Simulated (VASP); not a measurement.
Set up this calculation in VASP 6.6.1, as the native input.

```yaml
Task: single point
Functional: PBE
Potentials_or_basis: VASP PAW PBE potentials, release 64 (Li_sv, Cl)
Cutoff: 520 eV
k_mesh: 6 × 6 × 8
Occupations: gaussian, width 0.1 eV
Spin: no spin polarisation
Dipole_correction: no
Further_INCAR_settings: ALGO = Normal; EDIFF = 1e-07; NBANDS = 34
```

The structure of LiCl3 lies in POSCAR:

```
LiCl3
1.0
    5.5973397624      0.0000000000      0.0000000000
   -2.7986698812      4.8474384278      0.0000000000
    0.0000000000      0.0000000000      7.4752106913
Li Cl
2 6
Direct
    0.3333333333      0.6666666667      0.2500000000
    0.6666666667      0.3333333333      0.7500000000
    0.8333119137      0.6666238273      0.2500000000
    0.1666880863      0.8333119137      0.7500000000
    0.3333761727      0.1666880863      0.2500000000
    0.1666880863      0.3333761727      0.7500000000
    0.8333119137      0.1666880863      0.2500000000
    0.6666238273      0.8333119137      0.7500000000
```

One way to write it, as run:

INCAR

```
  PREC = Accurate
  ENCUT = 520
  EDIFF = 1E-7
  ISMEAR = 0
  SIGMA = 0.1
  LREAL = F
  LASPH = T
  NELM = 100
  ALGO = Normal
  ISIF = 2
  LWAVE = F
  LCHARG = F
  GGA = PE
  NBANDS = 34
```

KPOINTS

```
regular mesh
0
Gamma
  6 6 8
```

Potentials or basis: VASP PAW PBE potentials, release 64 (Li_sv, Cl).

The run is started by

```console
$ cat potpaw_PBE.64/Li_sv/POTCAR potpaw_PBE.64/Cl/POTCAR > POTCAR
$ mpirun -np 1 vasp_std > vasp.out
```

Results of the run:

* Band gap on the k mesh: zero (bands 24 and 25 overlap by 1.07 eV)

Run time: 8.4 min on 1 thread of Intel Xeon 8259CL, on a shared host, peak memory 0.39 GiB.
